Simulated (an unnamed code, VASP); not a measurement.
**One calculation of RuSe, two programs**

File INCAR:

```
SYSTEM = RuSe
  ALGO = Normal
  EDIFF = 1E-6
  ENCUT = 500
  GGA = PE
  GGA_COMPAT = .False.
  ISIF = 2
  ISMEAR = -1
  LASPH = .True.
  LCHARG = .False.
  LREAL = .False.
  LWAVE = .False.
  NBANDS = 17
  NELM = 120
  PREC = Accurate
  SIGMA = 0.15
```

The input KPOINTS:

```
k-points
0
Gamma
  3 3 3
  0 0 0
```

Contents of POSCAR:

```
RuSe
1.0
    3.0842290000     -0.0029440000      0.0823520000
   -0.0029440000      3.1732660000      0.0219570000
    0.0823520000      0.0219570000      3.0942420000
Ru Se
1 1
Direct
    0.0416880000      0.3547560000      0.3674290000
    0.5636030000      0.8281230000      0.8302960000
```

Input for the unnamed code:

```yaml
crystal:
  lattice:
  - [3.084229, -0.002944, 0.082352]
  - [-0.002944, 3.173266, 0.021957]
  - [0.082352, 0.021957, 3.094242]
  atoms:
  - symbol: Ru
    position: [0.041688, 0.354756, 0.367429]
  - symbol: Se
    position: [0.563603, 0.828123, 0.830296]
kpoints:
  mp_grid:
    grid: [3, 3, 3]
    shift: [0.0, 0.0, 0.0]
hamiltonian:
  xc: pbe
  dispersion: none
  pseudopotentials:
    kind: all_electron
    lapw: {basis_error: 0.025 meV}
magnetization: {spin_polarized: false}
scf:
  occupations: {method: fermi_dirac, width: 0.15 eV}
  convergence: {dr2_threshold: 2e-10 eV}
  max_iter: 300
  n_bands: 47
output: {forces: true, stress: true}
```

Alike in both runs: task single point; functional PBE; k mesh 3 × 3 × 3; no spin polarisation.

```csv
,VASP,unnamed code
version,VASP 6.6.1,unnamed-code development build
potentials or method,"VASP PAW PBE potentials, release 64 (Ru_pv, Se), cutoff 500 eV","all-electron full-potential LAPW, scalar-relativistic"
occupations,"fermi-dirac, width 0.15 eV",fermi-dirac
```

```tsv
	VASP	unnamed code	unnamed code less VASP
pressure (GPa)	3.0	2.8	-0.13
traceless stress, the component that is largest in VASP (GPa)	-5.87	-5.85	+0.028
rms of the force components (eV/Å)	0.117	0.114	-0.0028
```

Atom by atom the forces differ by 0.005 eV/Å (rms over components). The unnamed code ran all-electron here, and VASP with PAW potentials.

The k mesh is coarse, so the values compare programs but aren't converged.
